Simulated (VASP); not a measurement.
# Al5Cu in VASP: further runs

The runs below take Al5Cu through single point, with PBE.

All numbers are computed with VASP 6.6.1; they aren't measurements. Logs are shortened: lines on timing, memory, paths and dates and some standing lists are left out, and cuts for length are marked.

### Step 1. The cell of the first run

The structure is trigonal, space group P-3m1 (No. 164). Conventional cell: a = 2.907 Å, b = 2.907 Å, c = 13.564 Å, α = 90.00°, β = 90.00°, γ = 120.00°. Within 3.8 Å of Al (site symmetry -3m) lie 12 Al at 2.91 to 2.92 Å. Al (site symmetry 3m) has 12 Al at 2.91 to 2.92 Å within 3.8 Å. Within 3.5 Å of Al (site symmetry 3m) lie 3 Cu at 2.63 Å and 9 Al at 2.91 Å. Cu (site symmetry -3m) has 6 Al at 2.63 Å and 6 Cu at 2.91 Å within 3.5 Å.

### Step 2. Single point, PBE (16.55 Å³/atom)

Contents of INCAR:

```
SYSTEM = Al5Cu
PREC     = Accurate       ! precision mode
ENCUT    = 520            ! plane-wave cutoff, eV
EDIFF    = 1E-6           ! SCF threshold, eV
ISMEAR   = 0              ! smearing method
SIGMA    = 0.1            ! smearing width, eV
LREAL    = .FALSE.        ! projectors in reciprocal space
LASPH    = .TRUE.         ! aspherical terms in the spheres
NELM     = 80             ! most SCF steps
ALGO     = Fast           ! electronic algorithm
ISIF     = 2              ! what is computed and relaxed
LWAVE    = .FALSE.        ! write WAVECAR
LCHARG   = .FALSE.        ! write CHGCAR
GGA      = PE             ! functional
NBANDS   = 22             ! bands
```

Contents of KPOINTS:

```
Automatic mesh
0
G
  18 18 4
  0 0 0
```

Contents of POSCAR:

```
Al5Cu
1.0
    2.9071743118     -0.0000000295      0.0000000000
   -1.4535871303      2.5176868220      0.0000000000
    0.0000000000      0.0000000000     13.5642784267
Al Cu
5 1
Direct
    0.0000000000      0.0000000000      0.0000000000
    0.3333333333      0.6666666667      0.8241877271
    0.6666666667      0.3333333333      0.6492786513
    0.3333333333      0.6666666667      0.3507213487
    0.6666666667      0.3333333333      0.1758122729
    0.0000000000      0.0000000000      0.5000000000
```

Potentials or basis: VASP PAW PBE potentials, release 64 (Al, Cu).

Started as:

```
cat potpaw_PBE.64/Al/POTCAR potpaw_PBE.64/Cu/POTCAR > POTCAR
mpirun -np 1 vasp_std > vasp.out
```

OUTCAR:

```text
SYSTEM = Al5Cu
   PREC = Accurate
   ENCUT = 520
   EDIFF = 1E-6
   ISMEAR = 0
   LREAL = .FALSE.
   LASPH = .TRUE.
   NELM = 80
   ISIF = 2
   GGA = PE

 ion  position               nearest neighbor table
   1  0.000  0.000  0.000-   2 2.92   5 2.92   2 2.92   5 2.92   5 2.92   2 2.92
   2  0.333  0.667  0.824-   3 2.91   3 2.91   3 2.91   1 2.92   1 2.92   1 2.92
   3  0.667  0.333  0.649-   6 2.63   6 2.63   6 2.63   2 2.91   2 2.91   2 2.91
   4  0.333  0.667  0.351-   6 2.63   6 2.63   6 2.63   5 2.91   5 2.91   5 2.91
   5  0.667  0.333  0.176-   4 2.91   4 2.91   4 2.91   1 2.92   1 2.92   1 2.92
   6  0.000  0.000  0.500-   3 2.63   4 2.63   4 2.63   3 2.63   3 2.63   4 2.63

  LATTYP: Found a hexagonal cell.
 ALAT       =     2.9071743118
 C/A-ratio  =     4.6657946762

  Lattice vectors:

 A1 = (   2.9071743118,  -0.0000000295,   0.0000000000)
 A2 = (  -1.4535871303,   2.5176868220,   0.0000000000)
 A3 = (   0.0000000000,   0.0000000000,  13.5642784267)

Analysis of symmetry for initial positions (statically):
=====================================================================
 Subroutine PRICEL returns:
 Original cell was already a primitive cell.

 Routine SETGRP: Setting up the symmetry group for a
 hexagonal supercell.

 Subroutine GETGRP returns: Found 12 space group operations
 (whereof 12 operations were pure point group operations)
 out of a pool of 24 trial point group operations.

The static configuration has the point symmetry D_3d.

Analysis of symmetry for dynamics (positions and initial velocities):
=====================================================================
 Subroutine PRICEL returns:
 Original cell was already a primitive cell.

 Routine SETGRP: Setting up the symmetry group for a
 hexagonal supercell.

 Subroutine GETGRP returns: Found 12 space group operations
 (whereof 12 operations were pure point group operations)
 out of a pool of 24 trial point group operations.

The dynamic configuration has the point symmetry D_3d.

 Subroutine INISYM returns: Found 12 space group operations
 (whereof 12 operations are pure point group operations),
 and found     1 'primitive' translations

----------------------------------------------------------------------------------------

                                     Primitive cell

  volume of cell :      99.2818

  direct lattice vectors                    reciprocal lattice vectors
     2.907174312 -0.000000029  0.000000000     0.343976624  0.198594992  0.000000000
    -1.453587130  2.517686822  0.000000000     0.000000004  0.397189991  0.000000000
     0.000000000  0.000000000 13.564278427     0.000000000  0.000000000  0.073723052

  length of vectors
     2.907174312  2.907174312 13.564278427     0.397189991  0.397189991  0.073723052

  position of ions in fractional coordinates (direct lattice)
     0.000000000  0.000000000  0.000000000
     0.333333333  0.666666667  0.824187727
     0.666666667  0.333333333  0.649278651
     0.333333333  0.666666667  0.350721349
     0.666666667  0.333333333  0.175812273
     0.000000000  0.000000000  0.500000000

  ion indices of the primitive-cell ions
   primitive index   ion index
                 1           1
                 2           2
                 3           3
                 4           4
                 5           5
                 6           6

----------------------------------------------------------------------------------------

 KPOINTS: Automatic mesh

Automatic generation of k-mesh.
 Grid dimensions read from file:
 generate k-points for:   18   18    4

 Generating k-lattice:

  Cartesian coordinates                     Fractional coordinates (reciprocal lattice)
     0.019109812  0.011033055  0.000000000     0.055555556  0.000000000  0.000000000
     0.000000000  0.022066111  0.000000000     0.000000000  0.055555556  0.000000000
     0.000000000  0.000000000  0.018430763     0.000000000  0.000000000  0.250000000

  Length of vectors
     0.022066111  0.022066111  0.018430763

  Shift w.r.t. Gamma in fractional coordinates (k-lattice)
     0.000000000  0.000000000  0.000000000

 Subroutine IBZKPT returns following result:
 ===========================================

 Found    138 irreducible k-points:

 Following reciprocal coordinates:
            Coordinates               Weight
  0.000000  0.000000  0.000000      1.000000
  0.055556  0.000000  0.000000      6.000000
  0.111111  0.000000  0.000000      6.000000
  0.166667  0.000000  0.000000      6.000000
  0.222222  0.000000  0.000000      6.000000
  0.277778  0.000000  0.000000      6.000000
[... 16 lines left out ...]
  0.333333  0.111111  0.000000     12.000000
  0.388889  0.111111  0.000000     12.000000
 [... further k-points ...]
   k-points           NKPTS =    138   k-points in BZ     NKDIM =    138   number of bands    NBANDS=     22
   number of dos      NEDOS =    301   number of ions     NIONS =      6
   total plane-waves  NPLWV =  62208
   dimension x,y,z NGX =    24 NGY =   24 NGZ =  108
   dimension x,y,z NGXF=    48 NGYF=   48 NGZF=  216
   ions per type =               5   1
   NGX,Y,Z   is equivalent  to a cutoff of  13.72, 13.72, 13.24 a.u.
   NGXF,Y,Z  is equivalent  to a cutoff of  27.45, 27.45, 26.47 a.u.
 SYSTEM =  Al5Cu
   PREC   = accura    normal or accurate (medium, high low for compatibility)
   ISTART =      0    job   : 0-new  1-cont  2-samecut
   ICHARG =      2    charge: 1-file 2-atom 10-const
   ISPIN  =      1    spin polarized calculation?
   LNONCOLLINEAR =      F non collinear calculations
   LSORBIT =      F    spin-orbit coupling
   LASPH  =      T    aspherical Exc in radial PAW
   ENCUT  =  520.0 eV  38.22 Ry    6.18 a.u.   5.41  5.41 25.22*2*pi/ulx,y,z
   NELM   =     80;   NELMIN=  2; NELMDL= -5     # of ELM steps
   EDIFF  = 0.1E-05   stopping-criterion for ELM
   LREAL  =      F    real-space projection
   EDIFFG = 0.1E-04   stopping-criterion for IOM
   NSW    =      0    number of steps for IOM
   IBRION =     -1    ionic relax: 0-MD 1-quasi-New 2-CG
   NFREE  =      0    steps in history (QN), initial steepest desc. (CG)
   ISIF   =      2    stress and relaxation
   ISYM   =      2    0-nonsym 1-usesym 2-fastsym
   POTIM  = 0.5000    time-step for ionic-motion
   TEBEG  =    0.0;   TEEND  =   0.0 temperature during run
   PSTRESS=    0.0 pullay stress
   NELECT =      26.0000    total number of electrons
   NUPDOWN=      -1.0000    fix difference up-down
   EMIN   =  10.00;   EMAX   =-10.00  energy-range for DOS
   EFERMI =   0.00;   METHOD = LEGACY
   ISMEAR =     0;   SIGMA  =   0.10  broadening in eV -4-tet -1-fermi 0-gaus
   EFERMI_NEDOS =   21; number of points for ismear=-14 and -15
   IALGO  =     68    algorithm
   IMIX   =      4    mixing-type and parameters
     AMIX     =   0.40;   BMIX     =  1.00
     AMIX_MAG =   1.60;   BMIX_MAG =  1.00
  volume/ion in A,a.u.               =      16.55       111.66
  Fermi-wavevector in a.u.,A,eV,Ry     =   1.047392  1.979285 14.926013  1.097031
  Thomas-Fermi vector in A             =   2.182271
   LORBIT       =      0    0 simple, 1 ext, 2 COOP (PROOUT), +10 PAW based schemes
   GGA     = PE    functional components
   LHFCALC =     F    Hartree Fock is set to
   AEXX    =    0.0000 exact exchange contribution
   IVDW    =     0    specifies the selected vdW correction
   LEPSILON=     F    determine dielectric tensor
   LRPA    =     F    only Hartree local field effects (RPA)
 non-spin polarized calculation
 RMM-DIIS sequential band-by-band and
 Gauss-broadening in eV      SIGMA  =   0.10
  energy-cutoff  :      520.00
  volume of cell :       99.28
 maximum number of plane-waves:      2739
 NGX is ok and might be reduce to    24
   NGX = 11   NGY = 11   NGZ = 51

 number of electron      26.0000002 magnetization

 Free energy of the ion-electron system (eV)
  ---------------------------------------------------
  ext. energy  EPLUGINS =         0.00000000
  ---------------------------------------------------
  free energy    TOTEN  =       -22.60137989 eV

  energy without entropy =      -22.58819655  energy(sigma->0) =      -22.59478822

 E-fermi :   7.4359     XC(G=0): -10.3127

 val. band max:        7.4245811423   @ k =   0.3889   0.1667   0.5000
 cond. band min:       7.4374164297   @ k =   0.2778   0.2778   0.2500
 fundamental gap:      0.0128352874
 Fermi energy:         7.4359180344

 k-point     1 :       0.0000    0.0000    0.0000
  band No.  band energies     occupation
      1      -3.2295      2.00000
      2      -2.5470      2.00000
      3      -2.2135      2.00000
      4      -0.1680      2.00000
      5       0.2674      2.00000
      6       3.1315      2.00000
[... 14 lines left out ...]
     21      18.3926      0.00000
     22      18.4033      0.00000

 k-point     2 :       0.0556    0.0000    0.0000
  band No.  band energies     occupation
      1      -3.1573      2.00000
      2      -2.4760      2.00000
      3      -2.1412      2.00000
      4      -0.1008      2.00000
      5       0.3395      2.00000
      6       3.1707      2.00000
[... 14 lines left out ...]
     21      17.5583      0.00000
     22      18.1757      0.00000

 k-point     3 :       0.1111    0.0000    0.0000
  band No.  band energies     occupation
      1      -2.9411      2.00000
      2      -2.2631      2.00000
      3      -1.9249      2.00000
      4       0.1001      2.00000
      5       0.5549      2.00000
      6       3.2794      2.00000
[... 14 lines left out ...]
     21      16.6549      0.00000
     22      17.1516      0.00000
[... 476 lines left out ...]
 k-point    23 :       0.3333    0.1111    0.0000
  band No.  band energies     occupation
      1       0.4553      2.00000
      2       1.0563      2.00000
      3       1.3987      2.00000
      4       2.7979      2.00000
      5       3.4086      2.00000
      6       3.9265      2.00000
[... 14 lines left out ...]
     21      12.4749      0.00000
     22      12.7938      0.00000

 k-point    24 :       0.3889    0.1111    0.0000
  band No.  band energies     occupation
      1       1.4757      2.00000
      2       2.0027      2.00000
      3       2.3067      2.00000
      4       3.1229      2.00000
      5       3.4787      2.00000
      6       3.7515      2.00000
[... 14 lines left out ...]
     21      11.4842      0.00000
     22      11.9219      0.00000

 [... further k-points ...]

------------------------ aborting loop because EDIFF is reached ----------------------------------------

  FORCE on cell =-STRESS in cart. coord.  units (eV):
  Direction    XX          YY          ZZ          XY          YZ          ZX
  --------------------------------------------------------------------------------------
  -------------------------------------------------------------------------------------
  Total       -2.5703823     -2.5703823     -2.5510376     -0.0000000      0.0000000      0.0000000
  in kB      -41.4800083    -41.4800083    -41.1678292     -0.0000000      0.0000000      0.0000000
  external PRESSURE =     -41.3759486 kB  Pullay stress =       0.0000000 kB

 VOLUME and BASIS-vectors are now :
 -----------------------------------------------------------------------------
  energy-cutoff  :      520.00
  volume of cell :       99.28
      direct lattice vectors                 reciprocal lattice vectors
     2.907174312 -0.000000029  0.000000000     0.343976624  0.198594992  0.000000000
    -1.453587130  2.517686822  0.000000000     0.000000004  0.397189991  0.000000000
     0.000000000  0.000000000 13.564278427     0.000000000  0.000000000  0.073723052

 POSITION                                       TOTAL-FORCE (eV/Angst)
 -----------------------------------------------------------------------------------
      0.00000      0.00000      0.00000        -0.000000      0.000000     -0.000000
      0.00000      1.67846     11.17951         0.000000     -0.000000     -0.001212
      1.45359      0.83923      8.80700        -0.000000     -0.000000      0.023043
      0.00000      1.67846      4.75728         0.000000      0.000000     -0.023043
      1.45359      0.83923      2.38477        -0.000000      0.000000      0.001212
      0.00000      0.00000      6.78214        -0.000000      0.000000     -0.000000
 -----------------------------------------------------------------------------------
    total drift:                                0.000000     -0.000000      0.000000

  FREE ENERGIE OF THE ION-ELECTRON SYSTEM (eV)
  ---------------------------------------------------
  free  energy   TOTEN  =       -22.6013798946 eV

  energy  without entropy=      -22.5881965549  energy(sigma->0) =      -22.59478822
```

It took 8.4 min on 1 thread of Oxide Virtual Turin-like, shared host; peak memory 0.39 GiB.

What came out:

| Item | Value |
| --- | --- |
| Free energy | -22.6014 eV |
| Pressure | -4.1 GPa |
| Largest force | 0.023 eV/Å |
| Band gap on the k mesh | zero (bands 13 and 14 overlap by 4.02 eV) |

Forces in eV/Å, atoms in the order of the input:
```
Al   0.000  0.000  0.000
Al   0.000  0.000 -0.001
Al   0.000  0.000  0.023
Al   0.000  0.000 -0.023
Al   0.000  0.000  0.001
Cu   0.000  0.000  0.000
```

Caveat: the cell stands under tension.

### Step 3. Single point, PBE (17.17 Å³/atom)

This run uses another cell than the first one, of 17.17 Å³/atom.

Contents of INCAR:

```
SYSTEM = Al5Cu
PREC = Accurate
ENCUT = 520
EDIFF = 1E-6
ISMEAR = 0
SIGMA = 0.1
LREAL = .False.
LASPH = .True.
NELM = 100
ALGO = Fast
ISIF = 2
LWAVE = .False.
LCHARG = .False.
GGA = PE
NBANDS = 22
```

Contents of KPOINTS:

```
regular mesh
0
Gamma
  18 18 4
  0 0 0
```

Contents of POSCAR:

```
Al5Cu
1.0
    2.9478705347     -0.0000000299      0.0000000000
   -1.4739352414      2.5529307851      0.0000000000
    0.0000000000      0.0000000000     13.6901702266
Al Cu
5 1
Direct
    0.0000000000      0.0000000000      0.0000000000
    0.3333333333      0.6666666667      0.8234237236
    0.6666666667      0.3333333333      0.6482069626
    0.3333333333      0.6666666667      0.3517930374
    0.6666666667      0.3333333333      0.1765762764
    0.0000000000      0.0000000000      0.5000000000
```

Potentials or basis: VASP PAW PBE potentials, release 64 (Al, Cu).

Started as:

```
cat potpaw_PBE.64/Al/POTCAR potpaw_PBE.64/Cu/POTCAR > POTCAR
mpirun -np 1 vasp_std > vasp.out
```

It took 9 min on 1 thread of Oxide Virtual Turin-like, shared host; peak memory 0.4 GiB.

The run converged. Its results:

```
Free energy            : -22.4754 eV
Pressure               : -6.4 GPa
Largest force          : 0.024 eV/Å
Band gap on the k mesh : zero (bands 13 and 14 overlap by 3.98 eV)
```

Forces on the atoms (eV/Å):
```
Al   0.000  0.000  0.000
Al   0.000  0.000  0.000
Al   0.000  0.000  0.024
Al   0.000  0.000 -0.024
Al   0.000  0.000  0.000
Cu   0.000  0.000  0.000
```

Levels at points of the mesh, in eV from the Fermi level:
```
           k point  band 11  band 12  band 13  band 14  band 15  band 16
(0.00, 0.00, 0.00)    -2.97    -2.44     1.77     2.61     8.21     8.92
(0.50, 0.00, 0.00)    -2.28    -2.25    -1.58    -0.94    -0.50     1.83
(0.00, 0.00, 0.50)    -2.97    -1.08    -0.13     4.90     5.64    10.25
(0.50, 0.00, 0.50)    -2.68    -2.50    -1.60    -0.18     0.20     0.63
```

Caveat: the cell stands under tension.

### Step 4. Single point, PBE

Contents of INCAR:

```
ALGO = Fast
EDIFF = 1E-7
ENCUT = 520
GGA = PE
ISIF = 2
ISMEAR = 0
LASPH = True
LCHARG = False
LREAL = False
LWAVE = False
NBANDS = 38
NELM = 100
PREC = Accurate
SIGMA = 0.2
```

Contents of KPOINTS:

```
k-points
0
Gamma
  12 12 1
```

Contents of POSCAR:

```
Al5Cu
1.0
    2.8698917602      0.0010794423     -0.0004534076
   -1.4340077379      2.4851573462      0.0002861415
   -0.0039850823     -0.0005595614     26.3146916187
Al Cu
10 2
Direct
    0.0000024092     -0.0000188980     -0.0000008409
    0.0000016888     -0.0000353317      0.5000009303
    0.3310222632      0.6663593983      0.4126154552
    0.3359717950      0.6669632376      0.9126079679
    0.6626434912      0.3328783660      0.3257361509
    0.6709436916      0.3338534833      0.8257331267
    0.3290603357      0.6662070870      0.1742647824
    0.3373535591      0.6670934387      0.6742666672
    0.6640411582      0.3330564765      0.0873870022
    0.6689790271      0.3335969696      0.5873879442
   -0.0046358194     -0.0005049753      0.2500009920
    0.0046164002      0.0005507482      0.7499998218
```

Started as:

```
cat potpaw_PBE.64/Al/POTCAR potpaw_PBE.64/Cu/POTCAR > POTCAR
mpirun -np 1 vasp_std > vasp.out
```

It took 19 min on 1 thread of Oxide Virtual Turin-like, shared host; peak memory 0.55 GiB.

It converged, with:

* Free energy: -45.4097 eV
* Pressure: 0.1 GPa
* Largest force: 0.023 eV/Å
* Band gap on the k mesh: zero (bands 26 and 27 overlap by 4.32 eV)

Forces on the atoms (eV/Å):
```
Al   0.000  0.000  0.000
Al   0.000  0.000  0.000
Al   0.000  0.000 -0.005
Al   0.000  0.000 -0.005
Al   0.001  0.000  0.022
Al  -0.001  0.000  0.022
Al   0.001  0.000 -0.022
Al  -0.001  0.000 -0.023
Al   0.000  0.000  0.005
Al   0.000  0.000  0.005
Cu   0.002  0.000  0.000
Cu  -0.001  0.000  0.000
```

Levels at points of the mesh, in eV from the Fermi level:
| k point | band 24 | band 25 | band 26 | band 27 | band 28 | band 29 |
| --- | --- | --- | --- | --- | --- | --- |
| (0.00, 0.00, 0.00) | -0.95 | 0.08 | 2.11 | 2.99 | 5.45 | 6.24 |
| (0.50, 0.00, 0.00) | -2.40 | -1.69 | -1.66 | -0.94 | -0.41 | -0.06 |
| (0.00, 0.50, 0.00) | -2.39 | -1.68 | -1.66 | -0.94 | -0.41 | -0.06 |
| (0.50, 0.50, 0.00) | -2.39 | -1.68 | -1.65 | -0.93 | -0.40 | -0.05 |

### Step 5. Overview

```tsv
cell	k mesh	smearing	further INCAR settings	gap on the mesh (eV)	pressure (GPa)	largest force (eV/Å)
a = 2.907, b = 2.907, c = 13.564 Å, angles 90.0, 90.0, 120.0°, 6 atoms, atomic positions A	18 × 18 × 4	gaussian 0.1 eV	ALGO = Fast; EDIFF = 1e-06; NBANDS = 22	none	-4.1	0.02
a = 2.948, b = 2.948, c = 13.690 Å, angles 90.0, 90.0, 120.0°, 6 atoms, atomic positions B	18 × 18 × 4	gaussian 0.1 eV	ALGO = Fast; EDIFF = 1e-06; NBANDS = 22	none	-6.4	0.02
a = 2.870, b = 2.869, c = 26.315 Å, angles 90.0, 90.0, 120.0°, 12 atoms, atomic positions C	12 × 12 × 1	gaussian 0.2 eV	ALGO = Fast; EDIFF = 1e-07; NBANDS = 38	none	0.1	0.02
```

Alike in all rows: task single point; level PBE; potentials or basis VASP PAW PBE potentials, release 64 (Al, Cu); no spin polarisation; cutoff (eV) 520.

Caveats: the cell stands under tension (at least some runs).

Absolute energies hang on the potentials; compare differences alone.

The gap in the log of VASP goes by the Fermi energy; the results here count the filled bands.